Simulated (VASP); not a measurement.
Set up this calculation in VASP 6.6.1, as the native input.

- Task: single point
- Functional: PBE
- Potentials or basis: VASP PAW PBE potentials, release 64 (Pb_d, Se)
- Cutoff: 500 eV
- k mesh: 8 × 8 × 8
- Occupations: gaussian, width 0.01 eV
- Spin: no spin polarisation
- Dipole correction: no
- Further INCAR settings: ALGO = Normal; EDIFF = 1e-06; NBANDS = 17

The structure of PbSe lies in POSCAR:

```
PbSe
1.0
    0.0000000000      3.1086998546      3.1086998546
    3.1086998546      0.0000000000      3.1086998546
    3.1086998546      3.1086998546      0.0000000000
Pb Se
1 1
Direct
    0.0000000000      0.0000000000      0.0000000000
    0.5000000000      0.5000000000      0.5000000000
```

These files were run (other wordings do the same):

INCAR

```
PREC = Accurate
ENCUT = 500
EDIFF = 1E-6
ISMEAR = 0
SIGMA = 0.01
LREAL = F
LASPH = T
NELM = 120
ALGO = Normal
ISIF = 2
LWAVE = F
LCHARG = F
GGA = PE
NBANDS = 17
GGA_COMPAT = F
```

KPOINTS

```
regular mesh
0
Gamma
  8 8 8
```

Potentials or basis: VASP PAW PBE potentials, release 64 (Pb_d, Se).

Launch:

```bash
$ cat potpaw_PBE.64/Pb_d/POTCAR potpaw_PBE.64/Se/POTCAR > POTCAR
$ mpirun -np 1 vasp_std > vasp.out
```

It gave:

* Pressure: 0.0 GPa
* Band gap on the k mesh: 0.44 eV

Caveat: spin-orbit coupling is left out, which moves the levels of the heavy elements.

Wall time 31 s on 1 thread of Intel Xeon 8481C (shared host), peak memory 0.19 GiB.
